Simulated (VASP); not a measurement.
# WS2: single point with r2SCAN

The system is WS2, a slab with vacuum.

```
W S
1.0
     3.18145    0.00000    0.00000
    -1.59073    2.75522    0.00000
     0.00000    0.00000   28.69620
W S
3 6
Direct
  0.66667 0.33333 0.65972
  0.33333 0.66667 0.88748
  0.33333 0.66667 0.43198
  0.66667 0.33333 0.94181
  0.66667 0.33333 0.48633
  0.33333 0.66667 0.71406
  0.66667 0.33333 0.83313
  0.66667 0.33333 0.37765
  0.33333 0.66667 0.60537
```

```json
{
 "Program": "VASP 6.6.1",
 "Task": "single point",
 "Functional": "r2SCAN",
 "Potentials or basis": "VASP PAW PBE potentials, release 64 (W_sv, S)",
 "Cutoff": "520 eV",
 "k mesh": "12 × 12 × 1",
 "Occupations": "gaussian, width 0.02 eV",
 "Spin": "no spin polarisation",
 "Dipole correction": "no",
 "Further INCAR settings": "ALGO = Normal; EDIFF = 1e-06; NBANDS = 49"
}
```

The largest force is 0.022 eV/Å and the band gap on the k mesh is 1.50 eV (least direct gap 1.89 eV).

Forces in eV/Å, atoms in the order of the input:
```
W    0.000  0.000  0.000
W    0.000  0.000  0.001
W    0.000  0.000 -0.001
S    0.000  0.000  0.022
S    0.000  0.000  0.021
S    0.000  0.000  0.022
S    0.000  0.000 -0.022
S    0.000  0.000 -0.021
S    0.000  0.000 -0.022
```

Levels at points of the mesh, in eV from the valence-band top:
```csv
k point,band 37,band 38,band 39,band 40,band 41,band 42
"(0.00, 0.00, 0.00)",-0.65,-0.29,0.00,2.66,2.66,2.66
"(0.50, 0.00, 0.00)",-1.44,-1.40,-1.37,2.58,2.59,2.60
```

Run time: 39 min on 1 thread of Intel Xeon 8259CL, on a shared host, peak memory 0.48 GiB.

Caveat: there is no dipole correction, which matters where the two faces differ; the PAW data sets were made with another functional, which shifts forces and pressure a little; spin-orbit coupling is left out, which moves the levels of the heavy elements.
